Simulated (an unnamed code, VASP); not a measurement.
# HfC in VASP and in the unnamed code

INCAR

```
SYSTEM = HfC
PREC     = Accurate       ! precision mode
ENCUT    = 520            ! plane-wave cutoff, eV
EDIFF    = 1E-6           ! SCF threshold, eV
ISMEAR   = -1             ! smearing method
SIGMA    = 0.05           ! smearing width, eV
LREAL    = .False.        ! projectors in reciprocal space
LASPH    = .True.         ! aspherical terms in the spheres
NELM     = 100            ! most SCF steps
ALGO     = Normal         ! electronic algorithm
ISIF     = 2              ! what is computed and relaxed
LWAVE    = .False.        ! write WAVECAR
LCHARG   = .True.         ! write CHGCAR
GGA      = PS             ! functional
LELF     = .True.         ! ELF
LVHAR    = .True.       
NBANDS   = 14             ! bands
```

File KPOINTS:

```
Automatic mesh
0
Gamma
  15 15 15
  0 0 0
```

File POSCAR:

```
HfC
1.0
    0.0000000000      2.3250000000      2.3715000000
    2.3250000000      0.0000000000      2.3715000000
    2.3250000000      2.3250000000      0.0000000000
Hf C
1 1
Direct
    0.5000000000      0.5000000000      0.5000000000
    0.0000000000      0.0000000000      0.0000000000
```

Input for the unnamed code:

```yaml
crystal:
  lattice:
    - [0.0, 2.325, 2.3715]
    - [2.325, 0.0, 2.3715]
    - [2.325, 2.325, 0.0]
  atoms:
    - { symbol: Hf, position: [0.5, 0.5, 0.5] }
    - { symbol: C, position: [0.0, 0.0, 0.0] }
kpoints:
  mp_grid: { grid: [15, 15, 15] }
  band_path:
    path:
      - [0.0, 0.0, 0.0]
      - [0.0, 0.5, 0.5]
      - [0.25, 0.75, 0.5]
      - [0.0, 0.5, 0.0]
      - [0.0, 0.0, 0.0]
      - [0.5, 0.5, 0.0]
      - [0.3701460977, 0.6298539023, 0.0]
      - [-0.3701460977, 0.3701460977, 0.0]
      - [0.0, 0.0, 0.0]
    npoints: 5
scf:
  occupations: { method: fermi_dirac, width: 0.05 }
hamiltonian:
  xc: pbesol
  pseudopotentials: { kind: all_electron, lapw: { basis_error: 0.001 } }
output:
  forces: true
  stress: true
  eigenvalues: true
```

Change from the starting cell: zz strain of +2 %.

Alike in both runs: task single point; functional PBEsol; k mesh 15 × 15 × 15; occupations fermi-dirac, width 0.05 eV; no spin polarisation.

```csv
,VASP,unnamed code
version,VASP 6.6.1,unnamed code
potentials or method,"VASP PAW PBE potentials, release 64 (Hf_pv, C), cutoff 520 eV","all-electron LAPW, scalar-relativistic"
```

|  | VASP | unnamed code | unnamed code less VASP |
| --- | --- | --- | --- |
| pressure (GPa) | -11.1 | -10.6 | +0.57 |
| traceless stress, the component that is largest in VASP (GPa) | -4.46 | -4.39 | +0.078 |

VASP's potentials were made for PBE, not for PBEsol. The unnamed code ran all-electron here, and VASP with PAW potentials.

Spin-orbit coupling is off throughout.

How long it took:

|  | VASP | unnamed code |
| --- | --- | --- |
| wall time | not given | 78 s |
| run on | 1 core | 1 thread |
| processor | AMD EPYC 7R13 (Zen 3) | Arm Neoverse V1 |
| launch command | `mpirun -np 1 vasp_std > vasp.out` | `dft run input.yaml --threads 1 --pin off --max-ram 3072MiB --backend cpu --events-out ev --progress --plain --runs-dir out` |

Each run was timed once on a host shared with other jobs, which can slow it. A time includes anything else that the run computed. The unnamed code was a development build.
